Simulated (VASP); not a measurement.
Wanted: the native input for a VASP 6.6.1 run.

* Task: relaxation of cell and atoms
* Functional: PBE
* Potentials or basis: VASP PAW PBE potentials, release 64 (Nb_sv, B)
* Cutoff: 500 eV
* k mesh: 4 × 4 × 4
* Occupations: gaussian, width 0.2 eV
* Spin: no spin polarisation
* Dipole correction: no
* Further INCAR settings: ALGO = Normal; EDIFF = 1e-07; IBRION = 2; EDIFFG = -0.08; NSW = 36; ISIF = 3

The structure of Nb3B5 lies in POSCAR:

```
Nb3B5
1.0
   -2.7613773800      2.7613773800      2.7613773800
    2.7613773800     -2.7613773800      2.7613773800
    2.7613773800      2.7613773800     -2.7613773800
Nb B
3 5
Direct
    0.0000000000      0.5000000000      0.5000000000
    0.5000000000      0.5000000000      0.0000000000
    0.5000000000      0.0000000000      0.5000000000
    0.0000000000      0.0000000000      0.0000000000
    0.0000000000      0.0000000000      0.5000000000
    0.0000000000      0.5000000000      0.0000000000
    0.5000000000      0.0000000000      0.0000000000
    0.5000000000      0.5000000000      0.5000000000
```

The cell was generated, and may not be a known phase.

The input as run:

INCAR

```
SYSTEM = Nb3B5
PREC     = Accurate       ! precision mode
ENCUT    = 500            ! plane-wave cutoff, eV
EDIFF    = 1E-7           ! SCF threshold, eV
ISMEAR   = 0              ! smearing method
SIGMA    = 0.2            ! smearing width, eV
LREAL    = .False.        ! projectors in reciprocal space
LASPH    = .True.         ! aspherical terms in the spheres
NELM     = 120            ! most SCF steps
ALGO     = Normal         ! electronic algorithm
ISIF     = 3              ! what is computed and relaxed
LWAVE    = .False.        ! write WAVECAR
LCHARG   = .False.        ! write CHGCAR
GGA      = PE             ! functional
IBRION   = 2              ! ionic algorithm
NSW      = 36             ! ionic steps
EDIFFG   = -0.08          ! ionic threshold
GGA_COMPAT= .False.      
NELMIN   = 4
```

KPOINTS

```
regular mesh
0
Gamma
  4 4 4
  0 0 0
```

Potentials or basis: VASP PAW PBE potentials, release 64 (Nb_sv, B).

Launch:

```console
$ cat potpaw_PBE.64/Nb_sv/POTCAR potpaw_PBE.64/B/POTCAR > POTCAR
$ mpirun -np 1 vasp_std > vasp.out
```

It gave:

- Relaxed volume: 10.84 Å³/atom
- Relaxed cell: a = 4.829 Å, b = 4.829 Å, c = 4.829 Å, α = 109.47°, β = 109.47°, γ = 109.47°
- Space group after relaxing (to 0.1 Å): Im-3m (No. 229)
- Energy gained by relaxing: 6.3 meV/atom
- Ionic steps: 3
- Pressure after relaxing: 0.0 GPa
- Band gap on the k mesh: zero (bands 27 and 28 overlap by 2.04 eV)

Caveat: the k points lie up to 0.40 Å⁻¹ apart in the final cell, too coarse for converged energies and pressures of a metal.

Run time: 63 s on 1 thread of Intel Xeon 8481C, with other jobs on the host, peak memory 0.21 GiB.
